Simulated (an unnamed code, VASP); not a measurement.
**SiGe: VASP beside the unnamed code**

```
CELL_PARAMETERS angstrom
3.86549 0.00000 0.00000
-1.93275 3.34761 0.00000
0.00000 0.00000 6.38538
ATOMIC_POSITIONS crystal
Si 0.66667 0.33333 0.87455
Si 0.33333 0.66667 0.37455
Ge 0.66667 0.33333 0.49269
Ge 0.33333 0.66667 0.99269
```

Alike in both runs: task single point; functional PBEsol; k mesh 12 × 12 × 6; occupations gaussian, width 0.03 eV; no spin polarisation.

```csv
,VASP,unnamed code
version,VASP 6.6.1,unnamed code
potentials or method,"VASP PAW PBE potentials, release 64 (Si, Ge_d)","scalar-relativistic, plane waves, PAW"
plane-wave cutoff (eV),520,420
valence electrons in the cell,36,36
```

|  | VASP | unnamed code | unnamed code less VASP |
| --- | --- | --- | --- |
| gap on the k mesh at the Fermi level (eV) | 0.29 | 0.29 | -0.001 |
| least direct gap on the mesh (eV) | 0.44 | 0.43 | -0.005 |
| pressure (GPa) | 2.5 | 2.5 | +0.02 |
| traceless stress, the component that is largest in VASP (GPa) | -2.01 | -2.02 | -0.006 |
| rms of the force components (eV/Å) | 0.346 | 0.347 | +0.0008 |

VASP's potentials were made for PBE, not for PBEsol, and the unnamed code warns of the same on its side. Atom by atom the forces differ by 0.001 eV/Å (rms over components). The functional is the same, so the differences come from potentials, cutoffs and numerics.

Time and hardware:

|  | VASP | unnamed code |
| --- | --- | --- |
| wall time | not given | 16 s |
| run on | 1 core | 1 thread |
| processor | Intel Xeon Platinum 8259CL (Skylake/Cascade Lake) | Intel Xeon Platinum 8259CL (Skylake/Cascade Lake) |
| launch command | `mpirun -np 1 vasp_std > vasp.out` | `dft run input.yaml --threads 1 --pin off --max-ram 2048MiB --backend cpu --events-out ev --progress --plain --runs-dir out` |

Each run was timed once on a shared host, so it is rough. A run may also have computed things that aren't shown. The unnamed code was a development build.
